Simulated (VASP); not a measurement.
# SbAu3S3 (Pm-3m) in VASP: further runs

Runs on SbAu3S3. Level: PBE. Tasks: single point.

All numbers are computed with VASP 6.6.1; they aren't measurements. Logs are shortened: lines on timing, memory, paths and dates and some standing lists are left out, and cuts for length are marked.

## Step 1: The cell of the first run

It takes space group Pm-3m (No. 221, cubic). The conventional cell has a = 5.366 Å, b = 5.366 Å, c = 5.366 Å, α = 90.00°, β = 90.00°, γ = 90.00°. Sb (site symmetry m-3m) has 6 Au at 2.68 Å within 3.5 Å. S (site symmetry 4/mmm) has 4 Au at 2.68 Å within 3.5 Å. Within 3.5 Å of Au (site symmetry 4/mmm) lie 2 Sb at 2.68 Å and 4 S at 2.68 Å.

The cell was generated, and may not be a known phase.

## Step 2: Single point, PBE

The input, INCAR:

```
PREC = Accurate
ENCUT = 500
EDIFF = 1E-6
ISMEAR = 0
SIGMA = 0.15
LREAL = F
LASPH = T
NELM = 120
ALGO = Normal
ISIF = 2
LWAVE = F
LCHARG = F
GGA = PE
NBANDS = 37
GGA_COMPAT = F
```

The input, KPOINTS:

```
regular mesh
0
Gamma
  2 2 2
```

The input, POSCAR:

```
SbAu3S3
1.0
    5.3655865469      0.0000000000      0.0000000000
    0.0000000000      5.3655865469      0.0000000000
    0.0000000000      0.0000000000      5.3655865469
Sb S Au
1 3 3
Direct
    0.0000000000      0.0000000000      0.0000000000
    0.0000000000      0.5000000000      0.5000000000
    0.5000000000      0.0000000000      0.5000000000
    0.5000000000      0.5000000000      0.0000000000
    0.5000000000      0.0000000000      0.0000000000
    0.0000000000      0.5000000000      0.0000000000
    0.0000000000      0.0000000000      0.5000000000
```

Potentials or basis: VASP PAW PBE potentials, release 64 (Sb, S, Au).

Started as:

```sh
$ cat potpaw_PBE.64/Sb/POTCAR potpaw_PBE.64/S/POTCAR potpaw_PBE.64/Au/POTCAR > POTCAR
$ mpirun -np 1 vasp_std > vasp.out
```

OUTCAR:

```text
PREC = Accurate
   ENCUT = 500
   EDIFF = 1E-6
   ISMEAR = 0
   LREAL = F
   LASPH = T
   NELM = 120
   ISIF = 2
   GGA = PE

 ion  position               nearest neighbor table
   1  0.000  0.000  0.000-   5 2.68   6 2.68   7 2.68   7 2.68   6 2.68   5 2.68
   2  0.000  0.500  0.500-   6 2.68   7 2.68   6 2.68   7 2.68
   3  0.500  0.000  0.500-   5 2.68   7 2.68   5 2.68   7 2.68
   4  0.500  0.500  0.000-   5 2.68   6 2.68   5 2.68   6 2.68
   5  0.500  0.000  0.000-   1 2.68   3 2.68   4 2.68   3 2.68   4 2.68   1 2.68
   6  0.000  0.500  0.000-   1 2.68   2 2.68   4 2.68   2 2.68   1 2.68   4 2.68
   7  0.000  0.000  0.500-   1 2.68   2 2.68   3 2.68   1 2.68   2 2.68   3 2.68

  LATTYP: Found a simple cubic cell.
 ALAT       =     5.3655865469

  Lattice vectors:

 A1 = (   5.3655865469,   0.0000000000,   0.0000000000)
 A2 = (   0.0000000000,   5.3655865469,   0.0000000000)
 A3 = (   0.0000000000,   0.0000000000,   5.3655865469)

Analysis of symmetry for initial positions (statically):
=====================================================================
 Subroutine PRICEL returns:
 Original cell was already a primitive cell.

 Routine SETGRP: Setting up the symmetry group for a
 simple cubic supercell.

 Subroutine GETGRP returns: Found 48 space group operations
 (whereof 48 operations were pure point group operations)
 out of a pool of 48 trial point group operations.

The static configuration has the point symmetry O_h .

Analysis of symmetry for dynamics (positions and initial velocities):
=====================================================================
 Subroutine PRICEL returns:
 Original cell was already a primitive cell.

 Routine SETGRP: Setting up the symmetry group for a
 simple cubic supercell.

 Subroutine GETGRP returns: Found 48 space group operations
 (whereof 48 operations were pure point group operations)
 out of a pool of 48 trial point group operations.

The dynamic configuration has the point symmetry O_h .

 Subroutine INISYM returns: Found 48 space group operations
 (whereof 48 operations are pure point group operations),
 and found     1 'primitive' translations

----------------------------------------------------------------------------------------

                                     Primitive cell

  volume of cell :     154.4727

  direct lattice vectors                    reciprocal lattice vectors
     5.365586547  0.000000000  0.000000000     0.186372914  0.000000000  0.000000000
     0.000000000  5.365586547  0.000000000     0.000000000  0.186372914  0.000000000
     0.000000000  0.000000000  5.365586547     0.000000000  0.000000000  0.186372914

  length of vectors
     5.365586547  5.365586547  5.365586547     0.186372914  0.186372914  0.186372914

  position of ions in fractional coordinates (direct lattice)
     0.000000000  0.000000000  0.000000000
     0.000000000  0.500000000  0.500000000
     0.500000000  0.000000000  0.500000000
     0.500000000  0.500000000  0.000000000
     0.500000000  0.000000000  0.000000000
     0.000000000  0.500000000  0.000000000
     0.000000000  0.000000000  0.500000000

  ion indices of the primitive-cell ions
   primitive index   ion index
                 1           1
                 2           2
                 3           3
                 4           4
                 5           5
                 6           6
                 7           7

----------------------------------------------------------------------------------------

 KPOINTS: regular mesh

Automatic generation of k-mesh.
 Grid dimensions read from file:
 generate k-points for:    2    2    2

 Generating k-lattice:

  Cartesian coordinates                     Fractional coordinates (reciprocal lattice)
     0.093186457  0.000000000  0.000000000     0.500000000  0.000000000  0.000000000
     0.000000000  0.093186457  0.000000000     0.000000000  0.500000000  0.000000000
     0.000000000  0.000000000  0.093186457     0.000000000  0.000000000  0.500000000

  Length of vectors
     0.093186457  0.093186457  0.093186457

  Shift w.r.t. Gamma in fractional coordinates (k-lattice)
     0.000000000  0.000000000  0.000000000

 Subroutine IBZKPT returns following result:
 ===========================================

 Found      4 irreducible k-points:

 Following reciprocal coordinates:
            Coordinates               Weight
  0.000000  0.000000  0.000000      1.000000
  0.500000  0.000000  0.000000      3.000000
  0.500000  0.500000  0.000000      3.000000
  0.500000  0.500000  0.500000      1.000000
   k-points           NKPTS =      4   k-points in BZ     NKDIM =      4   number of bands    NBANDS=     37
   number of dos      NEDOS =    301   number of ions     NIONS =      7
   total plane-waves  NPLWV =  64000
   dimension x,y,z NGX =    40 NGY =   40 NGZ =   40
   dimension x,y,z NGXF=    80 NGYF=   80 NGZF=   80
   ions per type =               1   3   3
   NGX,Y,Z   is equivalent  to a cutoff of  12.39, 12.39, 12.39 a.u.
   NGXF,Y,Z  is equivalent  to a cutoff of  24.79, 24.79, 24.79 a.u.
 SYSTEM =  unknown system
   PREC   = accura    normal or accurate (medium, high low for compatibility)
   ISTART =      0    job   : 0-new  1-cont  2-samecut
   ICHARG =      2    charge: 1-file 2-atom 10-const
   ISPIN  =      1    spin polarized calculation?
   LNONCOLLINEAR =      F non collinear calculations
   LSORBIT =      F    spin-orbit coupling
   LASPH  =      T    aspherical Exc in radial PAW
   ENCUT  =  500.0 eV  36.75 Ry    6.06 a.u.   9.78  9.78  9.78*2*pi/ulx,y,z
   NELM   =    120;   NELMIN=  2; NELMDL= -5     # of ELM steps
   EDIFF  = 0.1E-05   stopping-criterion for ELM
   LREAL  =      F    real-space projection
   EDIFFG = 0.1E-04   stopping-criterion for IOM
   NSW    =      0    number of steps for IOM
   IBRION =     -1    ionic relax: 0-MD 1-quasi-New 2-CG
   NFREE  =      0    steps in history (QN), initial steepest desc. (CG)
   ISIF   =      2    stress and relaxation
   ISYM   =      2    0-nonsym 1-usesym 2-fastsym
   POTIM  = 0.5000    time-step for ionic-motion
   TEBEG  =    0.0;   TEEND  =   0.0 temperature during run
   PSTRESS=    0.0 pullay stress
   NELECT =      56.0000    total number of electrons
   NUPDOWN=      -1.0000    fix difference up-down
   EMIN   =  10.00;   EMAX   =-10.00  energy-range for DOS
   EFERMI =   0.00;   METHOD = LEGACY
   ISMEAR =     0;   SIGMA  =   0.15  broadening in eV -4-tet -1-fermi 0-gaus
   EFERMI_NEDOS =   21; number of points for ismear=-14 and -15
   IALGO  =     38    algorithm
   IMIX   =      4    mixing-type and parameters
     AMIX     =   0.40;   BMIX     =  1.00
     AMIX_MAG =   1.60;   BMIX_MAG =  1.00
  volume/ion in A,a.u.               =      22.07       148.92
  Fermi-wavevector in a.u.,A,eV,Ry     =   1.167312  2.205900 18.539536  1.362617
  Thomas-Fermi vector in A             =   2.303814
   LORBIT       =      0    0 simple, 1 ext, 2 COOP (PROOUT), +10 PAW based schemes
   GGA     = PE    functional components
   LHFCALC =     F    Hartree Fock is set to
   AEXX    =    0.0000 exact exchange contribution
   IVDW    =     0    specifies the selected vdW correction
   LEPSILON=     F    determine dielectric tensor
   LRPA    =     F    only Hartree local field effects (RPA)
 non-spin polarized calculation
 Gauss-broadening in eV      SIGMA  =   0.15
  energy-cutoff  :      500.00
  volume of cell :      154.47
 maximum number of plane-waves:      3948
 NGX is ok and might be reduce to    40
   NGX = 19   NGY = 19   NGZ = 19

 number of electron      56.0000002 magnetization

 Free energy of the ion-electron system (eV)
  ---------------------------------------------------
  ext. energy  EPLUGINS =         0.00000000
  ---------------------------------------------------
  free energy    TOTEN  =       -24.25313893 eV

  energy without entropy =      -24.07316970  energy(sigma->0) =      -24.16315431

 E-fermi :   4.9725     XC(G=0): -10.2350

 val. band max:        4.9123826170   @ k =   0.5000   0.5000   0.0000
 cond. band min:       4.9824761784   @ k =   0.5000   0.0000   0.0000
 fundamental gap:      0.0700935614
 Fermi energy:         4.9724748557

 k-point     1 :       0.0000    0.0000    0.0000
  band No.  band energies     occupation
      1      -7.7332      2.00000
      2      -6.7882      2.00000
      3      -6.7882      2.00000
      4      -5.1869      2.00000
      5       0.7761      2.00000
      6       0.7761      2.00000
[... 29 lines left out ...]
     36      13.1105      0.00000
     37      13.1105      0.00000

 k-point     2 :       0.5000    0.0000    0.0000
  band No.  band energies     occupation
      1      -7.1611      2.00000
      2      -7.1605      2.00000
      3      -6.5955      2.00000
      4      -5.0219      2.00000
      5      -0.4138      2.00000
      6      -0.1475      2.00000
[... 29 lines left out ...]
     36      13.1340      0.00000
     37      13.5900      0.00000

 k-point     3 :       0.5000    0.5000    0.0000
  band No.  band energies     occupation
      1      -6.8889      2.00000
      2      -6.8889      2.00000
      3      -6.6828      2.00000
      4      -4.7527      2.00000
      5      -0.9524      2.00000
      6      -0.9524      2.00000
[... 29 lines left out ...]
     36      12.5330      0.00000
     37      12.9196      0.00000

 k-point     4 :       0.5000    0.5000    0.5000
  band No.  band energies     occupation
      1      -6.6686      2.00000
      2      -6.6686      2.00000
      3      -6.6686      2.00000
      4      -4.0904      2.00000
      5      -1.4414      2.00000
      6      -1.4414      2.00000
[... 29 lines left out ...]
     36      11.5808      0.00000
     37      11.5808      0.00000

------------------------ aborting loop because EDIFF is reached ----------------------------------------

  FORCE on cell =-STRESS in cart. coord.  units (eV):
  Direction    XX          YY          ZZ          XY          YZ          ZX
  --------------------------------------------------------------------------------------
  -------------------------------------------------------------------------------------
  Total       -0.5023047     -0.5023047     -0.5023047      0.0000000      0.0000000      0.0000000
  in kB       -5.2098622     -5.2098622     -5.2098622      0.0000000      0.0000000      0.0000000
  external PRESSURE =      -5.2098622 kB  Pullay stress =       0.0000000 kB

 VOLUME and BASIS-vectors are now :
 -----------------------------------------------------------------------------
  energy-cutoff  :      500.00
  volume of cell :      154.47
      direct lattice vectors                 reciprocal lattice vectors
     5.365586547  0.000000000  0.000000000     0.186372914  0.000000000  0.000000000
     0.000000000  5.365586547  0.000000000     0.000000000  0.186372914  0.000000000
     0.000000000  0.000000000  5.365586547     0.000000000  0.000000000  0.186372914

 POSITION                                       TOTAL-FORCE (eV/Angst)
 -----------------------------------------------------------------------------------
      0.00000      0.00000      0.00000         0.000000      0.000000      0.000000
      0.00000      2.68279      2.68279         0.000000      0.000000      0.000000
      2.68279      0.00000      2.68279         0.000000      0.000000      0.000000
      2.68279      2.68279      0.00000         0.000000      0.000000      0.000000
      2.68279      0.00000      0.00000         0.000000      0.000000      0.000000
      0.00000      2.68279      0.00000         0.000000      0.000000      0.000000
      0.00000      0.00000      2.68279         0.000000      0.000000      0.000000
 -----------------------------------------------------------------------------------
    total drift:                                0.000000      0.000000     -0.000000

  FREE ENERGIE OF THE ION-ELECTRON SYSTEM (eV)
  ---------------------------------------------------
  free  energy   TOTEN  =       -24.2531389276 eV

  energy  without entropy=      -24.0731696998  energy(sigma->0) =      -24.16315431
```

Run time: 28 s. Hardware: 1 thread of Intel Xeon 8481C, shared host; peak memory 0.24 GiB.

What came out:

```
Free energy            : -24.2531 eV
Pressure               : -0.5 GPa
Band gap on the k mesh : zero (bands 28 and 29 overlap by 1.96 eV)
```

Caveat: the k points lie up to 0.59 Å⁻¹ apart, too coarse for converged energies and pressures of a metal; spin-orbit coupling is left out, which moves the levels of the heavy elements.

## Step 3: Single point, PBE

This run uses another cell than the first one, of 21.52 Å³/atom.

The input, INCAR:

```
ALGO = Normal
EDIFF = 1E-6
ENCUT = 500
GGA = PE
GGA_COMPAT = F
ISIF = 2
ISMEAR = 0
LASPH = T
LCHARG = F
LREAL = F
LWAVE = F
NBANDS = 37
NELM = 120
PREC = Accurate
SIGMA = 0.15
```

The input, KPOINTS:

```
k-points
0
Gamma
  3 3 3
```

The input, POSCAR:

```
SbAu3S3
1.0
    5.3209581255      0.0000000000      0.0000000000
    0.0000000000      5.3209581255      0.0000000000
    0.0000000000      0.0000000000      5.3209581255
Sb S Au
1 3 3
Direct
    0.5000000000      0.5000000000      0.5000000000
    0.5000000000      0.0000000000      0.5000000000
    0.5000000000      0.5000000000      0.0000000000
    0.0000000000      0.5000000000      0.5000000000
    0.0000000000      0.5000000000      0.0000000000
    0.0000000000      0.0000000000      0.5000000000
    0.5000000000      0.0000000000      0.0000000000
```

Potentials or basis: VASP PAW PBE potentials, release 64 (Sb, S, Au).

Started as:

```sh
$ cat potpaw_PBE.64/Sb/POTCAR potpaw_PBE.64/S/POTCAR potpaw_PBE.64/Au/POTCAR > POTCAR
$ mpirun -np 1 vasp_std > vasp.out
```

OUTCAR:

```text
EDIFF = 1E-6
   ENCUT = 500
   GGA = PE
   ISIF = 2
   ISMEAR = 0
   LASPH = T
   LREAL = F
   NELM = 120
   PREC = Accurate

 ion  position               nearest neighbor table
   1  0.500  0.500  0.500-   2 2.66   3 2.66   4 2.66   3 2.66   2 2.66   4 2.66
   2  0.500  0.000  0.500-   1 2.66   6 2.66   7 2.66   7 2.66   1 2.66   6 2.66
   3  0.500  0.500  0.000-   1 2.66   5 2.66   7 2.66   1 2.66   7 2.66   5 2.66
   4  0.000  0.500  0.500-   1 2.66   5 2.66   6 2.66   5 2.66   6 2.66   1 2.66
   5  0.000  0.500  0.000-   3 2.66   4 2.66   4 2.66   3 2.66
   6  0.000  0.000  0.500-   2 2.66   4 2.66   4 2.66   2 2.66
   7  0.500  0.000  0.000-   2 2.66   3 2.66   2 2.66   3 2.66

  LATTYP: Found a simple cubic cell.
 ALAT       =     5.3209581255

  Lattice vectors:

 A1 = (   5.3209581255,   0.0000000000,   0.0000000000)
 A2 = (   0.0000000000,   5.3209581255,   0.0000000000)
 A3 = (   0.0000000000,   0.0000000000,   5.3209581255)

Analysis of symmetry for initial positions (statically):
=====================================================================
 Subroutine PRICEL returns:
 Original cell was already a primitive cell.

[... 164 lines left out ...]
 Fermi energy:         6.5703088739

 k-point     1 :       0.0000    0.0000    0.0000
  band No.  band energies     occupation
      1      -8.8193      2.00000
      2      -7.0315      2.00000
      3      -7.0315      2.00000
      4      -1.3263      2.00000
      5      -0.2094      2.00000
      6      -0.2094      2.00000
[... 149 lines left out ...]
     36      12.6484      0.00000
     37      12.6493      0.00000

------------------------ aborting loop because EDIFF is reached ----------------------------------------

  FORCE on cell =-STRESS in cart. coord.  units (eV):
  Direction    XX          YY          ZZ          XY          YZ          ZX
  --------------------------------------------------------------------------------------
  -------------------------------------------------------------------------------------
  Total        0.4560543      0.4560543      0.4560543     -0.0000000     -0.0000000      0.0000000
  in kB        4.8501775      4.8501775      4.8501775     -0.0000000     -0.0000000      0.0000000
  external PRESSURE =       4.8501775 kB  Pullay stress =       0.0000000 kB

 VOLUME and BASIS-vectors are now :
 -----------------------------------------------------------------------------
  energy-cutoff  :      500.00
  volume of cell :      150.65
      direct lattice vectors                 reciprocal lattice vectors
     5.320958125  0.000000000  0.000000000     0.187936078  0.000000000  0.000000000
     0.000000000  5.320958125  0.000000000     0.000000000  0.187936078  0.000000000
     0.000000000  0.000000000  5.320958125     0.000000000  0.000000000  0.187936078

 POSITION                                       TOTAL-FORCE (eV/Angst)
 -----------------------------------------------------------------------------------
      2.66048      2.66048      2.66048         0.000000      0.000000      0.000000
      2.66048      0.00000      2.66048         0.000000      0.000000      0.000000
      2.66048      2.66048      0.00000         0.000000      0.000000      0.000000
      0.00000      2.66048      2.66048         0.000000      0.000000      0.000000
      0.00000      2.66048      0.00000         0.000000      0.000000      0.000000
      0.00000      0.00000      2.66048         0.000000      0.000000      0.000000
      2.66048      0.00000      0.00000         0.000000      0.000000      0.000000
 -----------------------------------------------------------------------------------
    total drift:                                0.000000      0.000000      0.000000

  FREE ENERGIE OF THE ION-ELECTRON SYSTEM (eV)
  ---------------------------------------------------
  free  energy   TOTEN  =       -25.0311018991 eV

  energy  without entropy=      -24.9547015203  energy(sigma->0) =      -24.99290171
```

stdout:

```text
POSCAR found type information on POSCAR SbS Au
 POSCAR found :  3 types and       7 ions
 scaLAPACK will be used
 LDA part: xc-table for (Slater+PW92), standard interpolation
 POSCAR, INCAR and KPOINTS ok, starting setup
 FFT: planning ... GRIDC
 FFT: planning ... GRID_SOFT
 FFT: planning ... GRID
 WAVECAR not read
 entering main loop
```

Run time: 22 s. Hardware: 1 thread of Intel Xeon 8481C, shared host; peak memory 0.25 GiB.

Results:

- Free energy: -25.0311 eV
- Pressure: 0.5 GPa
- Band gap on the k mesh: zero (bands 28 and 29 overlap by 1.14 eV)

Levels at points of the mesh, in eV from the Fermi level:
| k point | band 24 | band 25 | band 26 | band 27 | band 28 | band 29 | band 30 | band 31 | band 32 | band 33 |
| --- | --- | --- | --- | --- | --- | --- | --- | --- | --- | --- |
| (0.00, 0.00, 0.00) | -2.78 | -2.78 | -2.78 | -2.69 | -2.69 | -1.18 | 0.04 | 0.04 | 5.31 | 5.31 |

Caveat: the k points lie up to 0.39 Å⁻¹ apart, too coarse for converged energies and pressures of a metal; spin-orbit coupling is left out, which moves the levels of the heavy elements.

The gap in the log of VASP goes by the Fermi energy; the results here count the filled bands.